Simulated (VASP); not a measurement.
Set up this calculation in VASP 6.6.1, as the native input.

```yaml
Task: single point
Functional: LDA
Potentials_or_basis: VASP PAW LDA potentials, release 64 (Al)
Cutoff: 500 eV
k_mesh: 9 × 9 × 9
Occupations: gaussian, width 0.05 eV
Spin: no spin polarisation
Dipole_correction: no
Further_INCAR_settings: ALGO = Normal; EDIFF = 1e-06; NBANDS = 8
```

The structure of Al lies in POSCAR:

```
Al
1.0
    0.0000000000      1.9953743908      1.9953743908
    1.9953743908      0.0000000000      1.9953743908
    1.9953743908      1.9953743908      0.0000000000
Al
1
Direct
    0.0000000000      0.0000000000      0.0000000000
```

The input as run:

INCAR

```
ALGO     = Normal         # electronic algorithm
EDIFF    = 1E-6           # SCF threshold, eV
ENCUT    = 500            # plane-wave cutoff, eV
GGA_COMPAT= False        
ISIF     = 2              # what is computed and relaxed
ISMEAR   = 0              # smearing method
LASPH    = True           # aspherical terms in the spheres
LCHARG   = False          # write CHGCAR
LREAL    = False          # projectors in reciprocal space
LWAVE    = False          # write WAVECAR
NBANDS   = 8              # bands
NELM     = 120            # most SCF steps
PREC     = Accurate       # precision mode
SIGMA    = 0.05           # smearing width, eV
```

KPOINTS

```
k-points
0
Gamma
  9 9 9
```

Potentials or basis: VASP PAW LDA potentials, release 64 (Al).

Command:

```sh
$ cat potpaw_LDA.64/Al/POTCAR > POTCAR
$ mpirun -np 1 vasp_std > vasp.out
```

Results of the run:

```
Pressure               : 0.1 GPa
Band gap on the k mesh : zero (an odd number of electrons rules out a gap without spin polarisation)
```

It took 4.9 s on 1 thread of Intel Xeon 8481C, with other jobs on the host, peak memory 0.12 GiB.
